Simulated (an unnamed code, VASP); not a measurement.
One calculation of Ru, two programs

```
Ru
1.0
     2.68968    0.00000    0.00000
    -1.34484    2.32934    0.00000
     0.00000    0.00000    4.25238
Ru
2
Cartesian
  -0.0467 1.6462 1.0631
  1.3915 0.6831 3.1893
```

Change from the starting cell: mode 4 frozen in at -0.047 Å and mode 5 at +0.093 Å (largest displacements).

Alike in both runs: task single point; functional PBEsol; k mesh 18 × 18 × 10; occupations gaussian, width 0.15 eV; no spin polarisation.

|  | VASP | unnamed code |
| --- | --- | --- |
| version | VASP 6.6.1 | unnamed code |
| potentials or method | VASP PAW PBE potentials, release 64 (Ru_pv) | scalar-relativistic, plane waves, PAW |
| plane-wave cutoff (eV) | 500 | 420 |
| valence electrons in the cell | 28 | 32 |

```csv
,VASP,unnamed code,unnamed code less VASP
gap on the k mesh at the Fermi level (eV),none,none,-
pressure (GPa),2.3,2.3,+0.04
"traceless stress, the component that is largest in VASP (GPa)",-4.64,-4.63,+0.012
rms of the force components (eV/Å),0.871,0.872,+0.0003
```

VASP's potentials were made for PBE, not for PBEsol, and the unnamed code warns of the same on its side. Atom by atom the forces differ by 0.002 eV/Å (rms over components). A gap of «none» marks a metal or a gap that the smearing closes. The functional is the same, so the differences come from potentials, cutoffs and numerics. VASP's potentials hold 28 valence electrons a cell and the unnamed code's 32, so a difference there can come from the potentials and not from the codes.

Cost of the runs:

- unnamed code: 12 s of wall time on 1 thread of an Intel Xeon 6975P-C (Granite Rapids), started by `dft run input.yaml --threads 1 --pin off --max-ram 2048MiB --backend cpu --events-out ev --progress --plain --runs-dir out`.

Each run was timed once on a host shared with other jobs, which can slow it. A time includes anything else that the run computed. The unnamed code was a development build. These times show the scale of the cost.
